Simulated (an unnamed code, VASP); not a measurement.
## One calculation of AlAs, two programs

```
CELL_PARAMETERS angstrom
0.00000 2.83040 2.83040
2.83040 0.00000 2.83040
2.83040 2.83040 0.00000
ATOMIC_POSITIONS crystal
As 0.75000 0.75000 0.75000
Al 0.00000 0.00000 0.00000
```

Alike in both runs: task single point; functional PBE; k mesh 8 × 8 × 8; occupations gaussian, width 0.024 eV; no spin polarisation.

|  | VASP | unnamed code |
| --- | --- | --- |
| version | VASP 6.6.1 | unnamed code |
| potentials or method | VASP PAW PBE potentials, release 64 (As, Al) | unnamed-code PAW |
| plane-wave cutoff (eV) | 500 | 420 |
| valence electrons in the cell | 8 | 18 |

|  | VASP | unnamed code | unnamed code less VASP |
| --- | --- | --- | --- |
| gap on the k mesh at the Fermi level (eV) | 1.43 | 1.44 | +0.010 |
| least direct gap on the mesh (eV) | 2.06 | 2.05 | -0.007 |
| pressure (GPa) | 2.8 | 2.6 | -0.19 |

With one functional, cell and mesh, what is left measures potentials, basis and numerics. VASP's potentials hold 8 valence electrons a cell and the unnamed code's 18, so a difference there can come from the potentials and not from the codes.

Cost of the runs:

- unnamed code: 2.4 s of wall time on 2 threads of an Intel Xeon at 2.5 GHz (Skylake/Cascade Lake), started by `dft run input.yaml --threads 2 --pin off --max-ram 5632MiB --backend cpu --events-out ev --progress --plain --runs-dir out`.

Each run was timed once on a host shared with other jobs, which can slow it. A run may also have computed things that aren't shown. The unnamed code was a development build. These times show the scale of the cost.
